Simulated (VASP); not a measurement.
# Cr (P6_3/mmc) in VASP: notebook

Runs on Cr. Level: r2SCAN. Tasks: single point.

All numbers are computed with VASP 6.6.1; they aren't measurements. Logs are shortened: lines on timing, memory, paths and dates and some standing lists are left out, and cuts for length are marked.

**1. The cell of the first run**

Symmetry: P6_3/mmc, No. 194, hexagonal system. The conventional cell has a = 2.469 Å, b = 2.469 Å, c = 4.516 Å, α = 90.00°, β = 90.00°, γ = 120.00°. Cr (site symmetry -6m2) has 12 Cr at 2.47 to 2.67 Å within 3.3 Å.

This isn't the form of Cr at room conditions, which is bcc.

**2. Single point, r2SCAN, collinear spin, ferromagnetic start**

The input, POSCAR:

```
Cr
1.0
    2.4686090884      0.0000000000      0.0000000000
   -1.2343045442      2.1378781826      0.0000000000
    0.0000000000      0.0000000000      4.5160875171
Cr
2
Direct
    0.3333333333      0.6666666667      0.7500000000
    0.6666666667      0.3333333333      0.2500000000
```

The input, INCAR.step1:

```
SYSTEM = Cr
  ALGO = Normal
  EDIFF = 1E-4
  ENCUT = 520
  GGA = PE
  ISMEAR = 0
  ISPIN = 2
  LASPH = .True.
  LCHARG = .False.
  LMAXMIX = 4
  LREAL = .False.
  LWAVE = .True.
  MAGMOM = 2 2
  NBANDS = 23
  NELM = 150
  PREC = Accurate
  SIGMA = 0.05
```

The input, INCAR.step2:

```
SYSTEM = Cr
  ALGO = Normal
  EDIFF = 1E-6
  ENCUT = 520
  ISIF = 2
  ISMEAR = 0
  ISPIN = 2
  ISTART = 1
  LASPH = .True.
  LCHARG = .False.
  LMAXMIX = 4
  LMIXTAU = .True.
  LORBIT = 11
  LREAL = .False.
  LWAVE = .False.
  MAGMOM = 2 2
  METAGGA = R2SCAN
  NBANDS = 23
  NELM = 150
  PREC = Accurate
  SIGMA = 0.05
```

The input, KPOINTS:

```
k-points
0
Gamma
  20 20 10
  0 0 0
```

Potentials or basis: VASP PAW PBE potentials, release 64 (Cr_pv).

Command:

```bash
> cat potpaw_PBE.64/Cr_pv/POTCAR > POTCAR
> cp INCAR.step1 INCAR
> mpirun -np 1 vasp_std > vasp.out
> cp INCAR.step2 INCAR
> mpirun -np 1 vasp_std > vasp.out
```

OUTCAR:

```text
SYSTEM = Cr
   EDIFF = 1E-6
   ENCUT = 520
   ISIF = 2
   ISMEAR = 0
   ISPIN = 2
   ISTART = 1
   LASPH = .True.
   LORBIT = 11
   LREAL = .False.
   METAGGA = R2SCAN
   NELM = 150
   PREC = Accurate

 ion  position               nearest neighbor table
   1  0.333  0.667  0.750-   2 2.67   2 2.67   2 2.67   2 2.67   2 2.67   2 2.67
   2  0.667  0.333  0.250-   1 2.67   1 2.67   1 2.67   1 2.67   1 2.67   1 2.67

  LATTYP: Found a hexagonal cell.
 ALAT       =     2.4686090884
 C/A-ratio  =     1.8294056918

  Lattice vectors:

 A1 = (   2.4686090884,   0.0000000000,   0.0000000000)
 A2 = (  -1.2343045442,   2.1378781826,   0.0000000000)
 A3 = (   0.0000000000,   0.0000000000,   4.5160875171)

Analysis of symmetry for initial positions (statically):
=====================================================================
 Subroutine PRICEL returns:
 Original cell was already a primitive cell.

 Routine SETGRP: Setting up the symmetry group for a
 hexagonal supercell.

 Subroutine GETGRP returns: Found 24 space group operations
 (whereof 12 operations were pure point group operations)
 out of a pool of 24 trial point group operations.

The static configuration has the point symmetry D_3d.
 The point group associated with its full space group is D_6h.

Analysis of symmetry for dynamics (positions and initial velocities):
=====================================================================
 Subroutine PRICEL returns:
 Original cell was already a primitive cell.

 Routine SETGRP: Setting up the symmetry group for a
 hexagonal supercell.

 Subroutine GETGRP returns: Found 24 space group operations
 (whereof 12 operations were pure point group operations)
 out of a pool of 24 trial point group operations.

The dynamic configuration has the point symmetry D_3d.
 The point group associated with its full space group is D_6h.

Analysis of structural, dynamic, and magnetic symmetry:
=====================================================================
 Subroutine PRICEL returns:
 Original cell was already a primitive cell.

 Routine SETGRP: Setting up the symmetry group for a
 hexagonal supercell.

 Subroutine GETGRP returns: Found 24 space group operations
 (whereof 12 operations were pure point group operations)
 out of a pool of 24 trial point group operations.

The overall configuration has the point symmetry D_3d.
 The point group associated with its full space group is D_6h.

 Subroutine INISYM returns: Found 24 space group operations
 (whereof 12 operations are pure point group operations),
 and found     1 'primitive' translations

----------------------------------------------------------------------------------------

                                     Primitive cell

  volume of cell :      23.8340

  direct lattice vectors                    reciprocal lattice vectors
     2.468609088  0.000000000  0.000000000     0.405086413  0.233876749  0.000000000
    -1.234304544  2.137878183  0.000000000     0.000000000  0.467753499  0.000000000
     0.000000000  0.000000000  4.516087517     0.000000000  0.000000000  0.221430607

  length of vectors
     2.468609088  2.468609088  4.516087517     0.467753499  0.467753499  0.221430607

  position of ions in fractional coordinates (direct lattice)
     0.333333333  0.666666667  0.750000000
     0.666666667  0.333333333  0.250000000

  ion indices of the primitive-cell ions
   primitive index   ion index
                 1           1
                 2           2

----------------------------------------------------------------------------------------

 KPOINTS: k-points

Automatic generation of k-mesh.
 Grid dimensions read from file:
 generate k-points for:   20   20   10

 Generating k-lattice:

  Cartesian coordinates                     Fractional coordinates (reciprocal lattice)
     0.020254321  0.011693837  0.000000000     0.050000000  0.000000000  0.000000000
     0.000000000  0.023387675  0.000000000     0.000000000  0.050000000  0.000000000
     0.000000000  0.000000000  0.022143061     0.000000000  0.000000000  0.100000000

  Length of vectors
     0.023387675  0.023387675  0.022143061

  Shift w.r.t. Gamma in fractional coordinates (k-lattice)
     0.000000000  0.000000000  0.000000000

 Subroutine IBZKPT returns following result:
 ===========================================

 Found    264 irreducible k-points:

 Following reciprocal coordinates:
            Coordinates               Weight
  0.000000  0.000000  0.000000      1.000000
  0.050000 -0.000000  0.000000      6.000000
  0.100000 -0.000000  0.000000      6.000000
  0.150000  0.000000  0.000000      6.000000
  0.200000 -0.000000  0.000000      6.000000
  0.250000  0.000000  0.000000      6.000000
[... 16 lines left out ...]
  0.200000  0.100000  0.000000     12.000000
  0.250000  0.100000  0.000000     12.000000
 [... further k-points ...]
   k-points           NKPTS =    264   k-points in BZ     NKDIM =    264   number of bands    NBANDS=     23
   number of dos      NEDOS =    301   number of ions     NIONS =      2
   total plane-waves  NPLWV =  11664
   dimension x,y,z NGX =    18 NGY =   18 NGZ =   36
   dimension x,y,z NGXF=    36 NGYF=   36 NGZF=   72
   ions per type =               2
   NGX,Y,Z   is equivalent  to a cutoff of  12.12, 12.12, 13.25 a.u.
   NGXF,Y,Z  is equivalent  to a cutoff of  24.24, 24.24, 26.50 a.u.
 SYSTEM =  Cr
   PREC   = accura    normal or accurate (medium, high low for compatibility)
   ISTART =      1    job   : 0-new  1-cont  2-samecut
   ICHARG =      0    charge: 1-file 2-atom 10-const
   ISPIN  =      2    spin polarized calculation?
   LNONCOLLINEAR =      F non collinear calculations
   LSORBIT =      F    spin-orbit coupling
   LASPH  =      T    aspherical Exc in radial PAW
   ENCUT  =  520.0 eV  38.22 Ry    6.18 a.u.   4.59  4.59  8.40*2*pi/ulx,y,z
   NELM   =    150;   NELMIN=  2; NELMDL=  0     # of ELM steps
   EDIFF  = 0.1E-05   stopping-criterion for ELM
   LREAL  =      F    real-space projection
   EDIFFG = 0.1E-04   stopping-criterion for IOM
   NSW    =      0    number of steps for IOM
   IBRION =     -1    ionic relax: 0-MD 1-quasi-New 2-CG
   NFREE  =      0    steps in history (QN), initial steepest desc. (CG)
   ISIF   =      2    stress and relaxation
   ISYM   =      2    0-nonsym 1-usesym 2-fastsym
   POTIM  = 0.5000    time-step for ionic-motion
   TEBEG  =    0.0;   TEEND  =   0.0 temperature during run
   PSTRESS=    0.0 pullay stress
   NELECT =      24.0000    total number of electrons
   NUPDOWN=      -1.0000    fix difference up-down
   EMIN   =  10.00;   EMAX   =-10.00  energy-range for DOS
   EFERMI =   0.00;   METHOD = LEGACY
   ISMEAR =     0;   SIGMA  =   0.05  broadening in eV -4-tet -1-fermi 0-gaus
   EFERMI_NEDOS =   21; number of points for ismear=-14 and -15
   IALGO  =     38    algorithm
   IMIX   =      4    mixing-type and parameters
     AMIX     =   0.40;   BMIX     =  1.00
     AMIX_MAG =   1.60;   BMIX_MAG =  1.00
  volume/ion in A,a.u.               =      11.92        80.42
  Fermi-wavevector in a.u.,A,eV,Ry     =   1.640890  3.100832 36.633942  2.692519
  Thomas-Fermi vector in A             =   2.731452
   LORBIT       =     11    0 simple, 1 ext, 2 COOP (PROOUT), +10 PAW based schemes
   METAGGA = R2SCAN    functional components
   LHFCALC =     F    Hartree Fock is set to
   AEXX    =    0.0000 exact exchange contribution
   IVDW    =     0    specifies the selected vdW correction
   LEPSILON=     F    determine dielectric tensor
   LRPA    =     F    only Hartree local field effects (RPA)
 spin polarized calculation
 Gauss-broadening in eV      SIGMA  =   0.05
  energy-cutoff  :      520.00
  volume of cell :       23.83
 maximum number of plane-waves:       662
   NGX =  9   NGY =  9   NGZ = 17

 number of electron      23.9999994 magnetization      -0.0000001

 number of electron      23.9999994 magnetization       0.0000003

 Free energy of the ion-electron system (eV)
  ---------------------------------------------------
  ext. energy  EPLUGINS =         0.00000000
  ---------------------------------------------------
  free energy    TOTEN  =       -28.68070061 eV

  energy without entropy =      -28.67794280  energy(sigma->0) =      -28.67932170

 E-fermi :  10.3818     XC(G=0): -14.7441

 val. band max:       10.3756173191   @ k =   0.0500  -0.0000   0.0000
 cond. band min:      10.3828572058   @ k =   0.2500   0.2000   0.2000
 fundamental gap:      0.0072398867
 Fermi energy:        10.3817772348

 spin component 1

 k-point     1 :       0.0000    0.0000    0.0000
  band No.  band energies     occupation
      1     -34.5718      1.00000
      2     -33.9197      1.00000
      3     -33.7007      1.00000
      4     -33.7007      1.00000
      5     -33.6439      1.00000
      6     -33.6439      1.00000
[... 15 lines left out ...]
     22      30.5251      0.00000
     23      31.4020      0.00000

 k-point     2 :       0.0500   -0.0000    0.0000
  band No.  band energies     occupation
      1     -34.5646      1.00000
      2     -33.9198      1.00000
      3     -33.7240      1.00000
      4     -33.7068      1.00000
      5     -33.6677      1.00000
      6     -33.6483      1.00000
[... 15 lines left out ...]
     22      30.6584      0.00000
     23      31.3291      0.00000

 k-point     3 :       0.1000   -0.0000    0.0000
  band No.  band energies     occupation
      1     -34.5435      1.00000
      2     -33.9205      1.00000
      3     -33.7918      1.00000
      4     -33.7364      1.00000
      5     -33.7244      1.00000
      6     -33.6610      1.00000
[... 15 lines left out ...]
     22      30.9184      0.00000
     23      31.0350      0.00000
[... 495 lines left out ...]
 k-point    23 :       0.2000    0.1000    0.0000
  band No.  band energies     occupation
      1     -34.3977      1.00000
      2     -34.1885      1.00000
      3     -34.1486      1.00000
      4     -33.9354      1.00000
      5     -33.8462      1.00000
      6     -33.7745      1.00000
[... 15 lines left out ...]
     22      26.2021      0.00000
     23      28.7312      0.00000

 k-point    24 :       0.2500    0.1000    0.0000
  band No.  band energies     occupation
      1     -34.3438      1.00000
      2     -34.3219      1.00000
      3     -34.2669      1.00000
      4     -33.9466      1.00000
      5     -33.8920      1.00000
      6     -33.8099      1.00000
[... 15 lines left out ...]
     22      24.3829      0.00000
     23      27.8695      0.00000

 [... further k-points ...]

 spin component 2

 k-point     1 :       0.0000    0.0000    0.0000
  band No.  band energies     occupation
      1     -34.5718      1.00000
      2     -33.9197      1.00000
      3     -33.7007      1.00000
      4     -33.7007      1.00000
      5     -33.6439      1.00000
      6     -33.6439      1.00000
[... 15 lines left out ...]
     22      30.5251      0.00000
     23      31.4020      0.00000

 k-point     2 :       0.0500   -0.0000    0.0000
  band No.  band energies     occupation
      1     -34.5646      1.00000
      2     -33.9198      1.00000
      3     -33.7240      1.00000
      4     -33.7068      1.00000
      5     -33.6677      1.00000
      6     -33.6483      1.00000
[... 15 lines left out ...]
     22      30.6584      0.00000
     23      31.3291      0.00000

 k-point     3 :       0.1000   -0.0000    0.0000
  band No.  band energies     occupation
      1     -34.5435      1.00000
      2     -33.9205      1.00000
      3     -33.7918      1.00000
      4     -33.7364      1.00000
      5     -33.7244      1.00000
      6     -33.6610      1.00000
[... 15 lines left out ...]
     22      30.9184      0.00000
     23      31.0350      0.00000
[... 495 lines left out ...]
 k-point    23 :       0.2000    0.1000    0.0000
  band No.  band energies     occupation
      1     -34.3977      1.00000
      2     -34.1885      1.00000
      3     -34.1486      1.00000
      4     -33.9354      1.00000
      5     -33.8462      1.00000
      6     -33.7745      1.00000
[... 15 lines left out ...]
     22      26.2021      0.00000
     23      28.7312      0.00000

 k-point    24 :       0.2500    0.1000    0.0000
  band No.  band energies     occupation
      1     -34.3438      1.00000
      2     -34.3219      1.00000
      3     -34.2669      1.00000
      4     -33.9466      1.00000
      5     -33.8920      1.00000
      6     -33.8099      1.00000
[... 15 lines left out ...]
     22      24.3829      0.00000
     23      27.8695      0.00000

 [... further k-points ...]

------------------------ aborting loop because EDIFF is reached ----------------------------------------

  FORCE on cell =-STRESS in cart. coord.  units (eV):
  Direction    XX          YY          ZZ          XY          YZ          ZX
  --------------------------------------------------------------------------------------
  -------------------------------------------------------------------------------------
  Total       -0.5784642     -0.5784642     -0.6304968      0.0000000      0.0000000      0.0000000
  in kB      -38.8856544    -38.8856544    -42.3834019      0.0000000      0.0000000      0.0000000
  external PRESSURE =     -40.0515703 kB  Pullay stress =       0.0000000 kB

 VOLUME and BASIS-vectors are now :
 -----------------------------------------------------------------------------
  energy-cutoff  :      520.00
  volume of cell :       23.83
      direct lattice vectors                 reciprocal lattice vectors
     2.468609088  0.000000000  0.000000000     0.405086413  0.233876749  0.000000000
    -1.234304544  2.137878183  0.000000000     0.000000000  0.467753499  0.000000000
     0.000000000  0.000000000  4.516087517     0.000000000  0.000000000  0.221430607

 POSITION                                       TOTAL-FORCE (eV/Angst)
 -----------------------------------------------------------------------------------
     -0.00000      1.42525      3.38707         0.000000     -0.000000      0.000000
      1.23430      0.71263      1.12902        -0.000000      0.000000      0.000000
 -----------------------------------------------------------------------------------
    total drift:                               -0.000000      0.000000     -0.000000

  FREE ENERGIE OF THE ION-ELECTRON SYSTEM (eV)
  ---------------------------------------------------
  free  energy   TOTEN  =       -28.6807006060 eV

  energy  without entropy=      -28.6779427988  energy(sigma->0) =      -28.67932170

 total charge

# of ion       s       p       d       tot
------------------------------------------
    1        0.701   6.390   4.171  11.263
    2        0.701   6.390   4.171  11.263
--------------------------------------------------
tot          1.403  12.781   8.342  22.526

 magnetization (x)

# of ion       s       p       d       tot
------------------------------------------
    1        0.000  -0.000   0.000   0.000
    2        0.000  -0.000   0.000   0.000
--------------------------------------------------
tot          0.000  -0.000   0.000   0.000
```

Run time: 7.6 min. Hardware: 1 thread of Intel Xeon 6975P-C (Granite Rapids), shared host; peak memory 0.3 GiB.

Results:

* Free energy: -28.6807 eV
* Pressure: -4.0 GPa
* Band gap on the k mesh: zero (filled and empty bands overlap)
* Net moment: 0.00 μB per cell
* Valence electrons inside the program's atomic spheres: Cr 11.26

Caveat: the cell stands under tension; the moments typed at the start vanished in this run; the PAW data sets were made with another functional, which shifts forces and pressure a little.

**3. Single point, r2SCAN**

This run uses another cell than the first one, of 11.69 Å³/atom.

The input, POSCAR:

```
Cr
1.0
    2.4551685140      0.0000000000      0.0000000000
   -1.2275842570      2.1262383037      0.0000000000
    0.0000000000      0.0000000000      4.4790908306
Cr
2
Direct
    0.3333333333      0.6666666667      0.7500000000
    0.6666666667      0.3333333333      0.2500000000
```

The input, INCAR.step1:

```
PREC = Accurate
ENCUT = 520
ISMEAR = 0
SIGMA = 0.05
LREAL = False
LASPH = True
NELM = 100
NBANDS = 19
GGA = PE
ALGO = Normal
EDIFF = 1E-4
LWAVE = True
LCHARG = False
```

The input, INCAR.step2:

```
PREC = Accurate
ENCUT = 520
EDIFF = 1E-6
ISMEAR = 0
SIGMA = 0.05
LREAL = False
LASPH = True
NELM = 100
ALGO = Normal
ISIF = 2
LWAVE = False
LCHARG = False
METAGGA = R2SCAN
LMIXTAU = True
NBANDS = 19
ISTART = 1
```

The input, KPOINTS:

```
regular mesh
0
Gamma
  20 20 10
```

Potentials or basis: VASP PAW PBE potentials, release 64 (Cr_pv).

Command:

```bash
> cat potpaw_PBE.64/Cr_pv/POTCAR > POTCAR
> cp INCAR.step1 INCAR
> mpirun -np 1 vasp_std > vasp.out
> cp INCAR.step2 INCAR
> mpirun -np 1 vasp_std > vasp.out
```

Wall time 5.4 min (1 thread of Intel Xeon Platinum 8488C (Sapphire Rapids), shared host); peak memory 0.21 GiB.

It converged, with:

```
Free energy            : -28.6855 eV
Pressure               : 0.7 GPa
Band gap on the k mesh : zero (bands 12 and 13 overlap by 1.52 eV)
```

Levels at points of the mesh, in eV from the Fermi level:
```
           k point  band 9  band 10  band 11  band 12  band 13  band 14  band 15  band 16
(0.00, 0.00, 0.00)   -1.59    -0.74    -0.39    -0.39    -0.07    -0.07     1.35     1.35
(0.50, 0.00, 0.00)   -3.64    -1.05    -0.75    -0.50     0.06     2.49     3.03     3.14
(0.00, 0.00, 0.50)   -2.00    -2.00    -0.35    -0.35    -0.35    -0.35     2.02     2.02
(0.50, 0.00, 0.50)   -2.75    -2.75     1.15     1.15     1.21     1.21     3.09     3.09
```

Caveat: the PAW data sets were made with another functional, which shifts forces and pressure a little; the run has no spin polarisation. Spin polarisation is off, so any magnetic state and its effect on volume and gap are missing.

[end of part 1 of 2]
